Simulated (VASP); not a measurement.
# TiCo2 (Fd-3m) in VASP: further runs, part 2 of 2

VASP 6.6.1. Earlier steps stand in the parts before.

### 3 Relaxation of cell and atoms, PBEsol, collinear spin

The input, INCAR:

```
PREC = Accurate
ENCUT = 600
EDIFF = 1E-7
ISMEAR = 0
SIGMA = 0.1
LREAL = False
LASPH = True
NELM = 200
ALGO = Normal
ISIF = 3
LWAVE = False
LCHARG = False
ISPIN = 2
MAGMOM = -0.03 -0.03 0.15 0.15 0.15 0.15
LORBIT = 11
LMAXMIX = 4
GGA = PS
IBRION = 2
NSW = 100
EDIFFG = -0.005
GGA_COMPAT = False
NELMIN = 4
KPAR = 4
```

The input, KPOINTS:

```
Automatic mesh
0
Gamma
  10 10 10
```

The input, POSCAR:

```
TiCo2
1.0
    0.0000000000      3.2763183212      3.2763183212
    3.2763183212      0.0000000000      3.2763183212
    3.2763183212      3.2763183212      0.0000000000
Ti Co
2 4
Direct
    0.5000000000      0.5000000000      0.5000000000
    0.7500000000      0.7500000000      0.7500000000
    0.1250000000      0.1250000000      0.1250000000
    0.6250000000      0.1250000000      0.1250000000
    0.1250000000      0.1250000000      0.6250000000
    0.1250000000      0.6250000000      0.1250000000
```

Potentials or basis: VASP PAW PBE potentials, release 64 (Ti_sv, Co).

Started as:

```
$ cat potpaw_PBE.64/Ti_sv/POTCAR potpaw_PBE.64/Co/POTCAR > POTCAR
$ mpirun -np 4 vasp_std > vasp.out
```

OUTCAR:

```text
PREC = Accurate
   ENCUT = 600
   EDIFF = 1E-7
   ISMEAR = 0
   LREAL = False
   LASPH = True
   NELM = 200
   ISIF = 3
   ISPIN = 2
   LORBIT = 11
   GGA = PS
   IBRION = 2
   NSW = 100
   EDIFFG = -0.005
   NELMIN = 4

 ion  position               nearest neighbor table
   1  0.500  0.500  0.500-   3 2.72   5 2.72   6 2.72   3 2.72   4 2.72   5 2.72   3 2.72   4 2.72
                             6 2.72   4 2.72   5 2.72   6 2.72   2 2.84   2 2.84   2 2.84   2 2.84
   2  0.750  0.750  0.750-   4 2.72   5 2.72   6 2.72   3 2.72   4 2.72   6 2.72   3 2.72   4 2.72
                             5 2.72   3 2.72   5 2.72   6 2.72   1 2.84   1 2.84   1 2.84   1 2.84
   3  0.125  0.125  0.125-   4 2.32   5 2.32   6 2.32   5 2.32   6 2.32   4 2.32   1 2.72   2 2.72
                             1 2.72   2 2.72   1 2.72   2 2.72
   4  0.625  0.125  0.125-   3 2.32   5 2.32   6 2.32   3 2.32   5 2.32   6 2.32   2 2.72   1 2.72
                             1 2.72   2 2.72   2 2.72   1 2.72
   5  0.125  0.125  0.625-   3 2.32   3 2.32   4 2.32   6 2.32   6 2.32   4 2.32   1 2.72   2 2.72
                             1 2.72   2 2.72   1 2.72   2 2.72
   6  0.125  0.625  0.125-   3 2.32   5 2.32   3 2.32   4 2.32   5 2.32   4 2.32   2 2.72   1 2.72
                             2 2.72   2 2.72   1 2.72   1 2.72

  LATTYP: Found a face centered cubic cell.
 ALAT       =     6.5526366424

  Lattice vectors:

 A1 = (   0.0000000000,   3.2763183212,   3.2763183212)
 A2 = (   3.2763183212,   0.0000000000,   3.2763183212)
 A3 = (   3.2763183212,   3.2763183212,   0.0000000000)

Analysis of symmetry for initial positions (statically):
=====================================================================
 Subroutine PRICEL returns:
 Original cell was already a primitive cell.

 Routine SETGRP: Setting up the symmetry group for a
 face centered cubic supercell.

 Subroutine GETGRP returns: Found 48 space group operations
 (whereof 24 operations were pure point group operations)
 out of a pool of 48 trial point group operations.

The static configuration has the point symmetry T_d .
 The point group associated with its full space group is O_h .

Analysis of symmetry for dynamics (positions and initial velocities):
=====================================================================
 Subroutine PRICEL returns:
 Original cell was already a primitive cell.

 Routine SETGRP: Setting up the symmetry group for a
 face centered cubic supercell.

 Subroutine GETGRP returns: Found 48 space group operations
 (whereof 24 operations were pure point group operations)
 out of a pool of 48 trial point group operations.

The dynamic configuration has the point symmetry T_d .
 The point group associated with its full space group is O_h .

Analysis of structural, dynamic, and magnetic symmetry:
=====================================================================
 Subroutine PRICEL returns:
 Original cell was already a primitive cell.

 Routine SETGRP: Setting up the symmetry group for a
 face centered cubic supercell.

 Subroutine GETGRP returns: Found 48 space group operations
 (whereof 24 operations were pure point group operations)
 out of a pool of 48 trial point group operations.

The overall configuration has the point symmetry T_d .
 The point group associated with its full space group is O_h .

 Subroutine INISYM returns: Found 48 space group operations
 (whereof 24 operations are pure point group operations),
 and found     1 'primitive' translations

[... 101 lines left out ...]
   NELM   =    200;   NELMIN=  4; NELMDL= -5     # of ELM steps
   EDIFF  = 0.1E-06   stopping-criterion for ELM
   LREAL  =      F    real-space projection
   EDIFFG = -.5E-02   stopping-criterion for IOM
   NSW    =    100    number of steps for IOM
   IBRION =      2    ionic relax: 0-MD 1-quasi-New 2-CG
   NFREE  =      1    steps in history (QN), initial steepest desc. (CG)
   ISIF   =      3    stress and relaxation
   ISYM   =      2    0-nonsym 1-usesym 2-fastsym
   POTIM  = 0.5000    time-step for ionic-motion
   TEBEG  =    0.0;   TEEND  =   0.0 temperature during run
   PSTRESS=    0.0 pullay stress
   NELECT =      60.0000    total number of electrons
   NUPDOWN=      -1.0000    fix difference up-down
   EMIN   =  10.00;   EMAX   =-10.00  energy-range for DOS
   EFERMI =   0.00;   METHOD = LEGACY
   ISMEAR =     0;   SIGMA  =   0.10  broadening in eV -4-tet -1-fermi 0-gaus
   EFERMI_NEDOS =   21; number of points for ismear=-14 and -15
   IALGO  =     38    algorithm
   IMIX   =      4    mixing-type and parameters
     AMIX     =   0.40;   BMIX     =  1.00
     AMIX_MAG =   1.60;   BMIX_MAG =  1.00
  volume/ion in A,a.u.               =      11.72        79.11
  Fermi-wavevector in a.u.,A,eV,Ry     =   1.552610  2.934008 32.798191  2.410599
  Thomas-Fermi vector in A             =   2.656961
   LORBIT       =     11    0 simple, 1 ext, 2 COOP (PROOUT), +10 PAW based schemes
   GGA     = PS    functional components
   LHFCALC =     F    Hartree Fock is set to
   AEXX    =    0.0000 exact exchange contribution
   IVDW    =     0    specifies the selected vdW correction
   LEPSILON=     F    determine dielectric tensor
   LRPA    =     F    only Hartree local field effects (RPA)
 conjugate gradient relaxation of ions
 spin polarized calculation
 Gauss-broadening in eV      SIGMA  =   0.10
  energy-cutoff  :      600.00
  volume of cell :       70.34
 maximum number of plane-waves:      2397
 NGX is ok and might be reduce to    40

--------------------------------------- Ionic step        1  -------------------------------------------

 number of electron      60.0000011 magnetization       0.0028726

 number of electron      60.0000011 magnetization      -0.0001967

 Free energy of the ion-electron system (eV)
  ---------------------------------------------------
  ext. energy  EPLUGINS =         0.00000000
  ---------------------------------------------------
  free energy    TOTEN  =       -49.74400312 eV

  energy without entropy =      -49.70236306  energy(sigma->0) =      -49.72318309

------------------------ aborting loop because EDIFF is reached ----------------------------------------

  FORCE on cell =-STRESS in cart. coord.  units (eV):
  Direction    XX          YY          ZZ          XY          YZ          ZX
  --------------------------------------------------------------------------------------
  -------------------------------------------------------------------------------------
  Total       -0.3328552     -0.3328552     -0.3328552     -0.0000000      0.0000000      0.0000000
  in kB       -7.5818930     -7.5818930     -7.5818930     -0.0000000      0.0000000      0.0000000
  external PRESSURE =      -7.5818930 kB  Pullay stress =       0.0000000 kB
[... 67 lines left out ...]
--------------------------------------- Ionic step        3  -------------------------------------------

 number of electron      60.0000012 magnetization      -0.0000629

 Free energy of the ion-electron system (eV)
  ---------------------------------------------------
  ext. energy  EPLUGINS =         0.00000000
  ---------------------------------------------------
  free energy    TOTEN  =       -49.74454187 eV

  energy without entropy =      -49.70309291  energy(sigma->0) =      -49.72381739

 E-fermi :  10.6599     XC(G=0): -13.3434

 val. band max:       10.6483446624   @ k =   0.5000   0.4000   0.0000
 cond. band min:      10.6641415724   @ k =   0.5000   0.3000   0.1000
 fundamental gap:      0.0157969100
 Fermi energy:        10.6599084636

 spin component 1

 k-point     1 :       0.0000    0.0000    0.0000
  band No.  band energies     occupation
      1     -46.1775      1.00000
      2     -46.0662      1.00000
      3     -22.5969      1.00000
      4     -22.5969      1.00000
      5     -22.5969      1.00000
      6     -22.3637      1.00000
[... 925 lines left out ...]
     35      11.7941      0.00000
     36      12.3174      0.00000

 [... further k-points ...]

 spin component 2

 k-point     1 :       0.0000    0.0000    0.0000
  band No.  band energies     occupation
      1     -46.1774      1.00000
      2     -46.0662      1.00000
      3     -22.5969      1.00000
      4     -22.5969      1.00000
      5     -22.5969      1.00000
      6     -22.3637      1.00000
[... 960 lines left out ...]
  FREE ENERGIE OF THE ION-ELECTRON SYSTEM (eV)
  ---------------------------------------------------
  free  energy   TOTEN  =       -49.7445418706 eV

  energy  without entropy=      -49.7030929098  energy(sigma->0) =      -49.72381739

 reached required accuracy - stopping structural energy minimisation

 total charge

# of ion       s       p       d       tot
------------------------------------------
    1        2.231   6.168   1.868  10.267
    2        2.231   6.168   1.868  10.267
    3        0.568   0.613   7.356   8.537
    4        0.568   0.613   7.356   8.537
    5        0.568   0.613   7.356   8.537
    6        0.568   0.613   7.356   8.537
--------------------------------------------------
tot          6.732  14.789  33.160  54.681

 magnetization (x)

# of ion       s       p       d       tot
------------------------------------------
    1        0.000   0.000   0.000   0.000
    2        0.000   0.000   0.000   0.000
    3       -0.000   0.000  -0.000  -0.000
    4       -0.000   0.000  -0.000  -0.000
    5       -0.000   0.000  -0.000  -0.000
    6       -0.000   0.000  -0.000  -0.000
--------------------------------------------------
tot          0.000   0.000  -0.000  -0.000
```

Run time: 3.6 min. Hardware: 4 MPI ranks of Intel Xeon 6975P-C (Granite Rapids), shared host; peak memory 0.44 GiB.

Results:

| Item | Value |
| --- | --- |
| Free energy | -49.7445 eV |
| Relaxed volume | 11.68 Å³/atom |
| Relaxed cell | a = 4.628 Å, b = 4.628 Å, c = 4.628 Å, α = 60.00°, β = 60.00°, γ = 60.00° |
| Space group after relaxing (to 0.1 Å) | Fd-3m (No. 227) |
| Energy gained by relaxing | 0.1 meV/atom |
| Ionic steps | 3 |
| Pressure after relaxing | 0.0 GPa |
| Band gap on the k mesh | zero (filled and empty bands overlap) |
| Net moment | 0.00 μB per cell |
| Valence electrons inside the program's atomic spheres | Ti 10.27; Co 8.54 |

The path:
```tsv
step	energy change (eV)	largest force (eV/Å)	pressure (GPa)	volume (Å³)
1	0.0000	0.0000	-0.76	70.34
2	0.0006	0.0000	1.10	69.77
3	-0.0005	0.0000	0.01	70.11
```

Final structure:
```cif
data_structure
_symmetry_space_group_name_H-M 'P 1'
_symmetry_Int_Tables_number 1
_cell_length_a 4.6284
_cell_length_b 4.6284
_cell_length_c 4.6284
_cell_angle_alpha 60.000
_cell_angle_beta 60.000
_cell_angle_gamma 60.000
_cell_volume 70.11
loop_
_atom_site_label
_atom_site_type_symbol
_atom_site_fract_x
_atom_site_fract_y
_atom_site_fract_z
_atom_site_occupancy
Ti1 Ti 0.50000 0.50000 0.50000 1
Ti2 Ti 0.75000 0.75000 0.75000 1
Co1 Co 0.12500 0.12500 0.12500 1
Co2 Co 0.62500 0.12500 0.12500 1
Co3 Co 0.12500 0.12500 0.62500 1
Co4 Co 0.12500 0.62500 0.12500 1
```

Levels at points of the mesh, in eV from the Fermi level:
Spin up:
| k point | band 27 | band 28 | band 29 | band 30 | band 31 | band 32 | band 33 | band 34 |
| --- | --- | --- | --- | --- | --- | --- | --- | --- |
| (0.00, 0.00, 0.00) | -0.65 | -0.65 | -0.57 | -0.57 | -0.57 | 0.86 | 0.86 | 0.86 |
| (0.50, 0.00, 0.00) | -0.63 | -0.38 | -0.38 | 0.13 | 0.13 | 0.57 | 0.57 | 0.86 |
| (0.50, 0.50, 0.00) | -0.59 | -0.59 | -0.54 | -0.54 | -0.03 | -0.03 | 0.93 | 0.93 |
Spin down:
| k point | band 26 | band 27 | band 28 | band 29 | band 30 | band 31 | band 32 | band 33 | band 34 | band 35 |
| --- | --- | --- | --- | --- | --- | --- | --- | --- | --- | --- |
| (0.00, 0.00, 0.00) | -0.75 | -0.65 | -0.65 | -0.57 | -0.57 | -0.57 | 0.86 | 0.86 | 0.86 | 1.05 |
| (0.50, 0.00, 0.00) | -0.70 | -0.63 | -0.38 | -0.38 | 0.13 | 0.13 | 0.57 | 0.57 | 0.86 | 0.93 |
| (0.50, 0.50, 0.00) | -1.83 | -0.59 | -0.59 | -0.54 | -0.54 | -0.03 | -0.03 | 0.93 | 0.93 | 1.65 |

Caveat: the PAW data sets were made with another functional, which shifts forces and pressure a little.
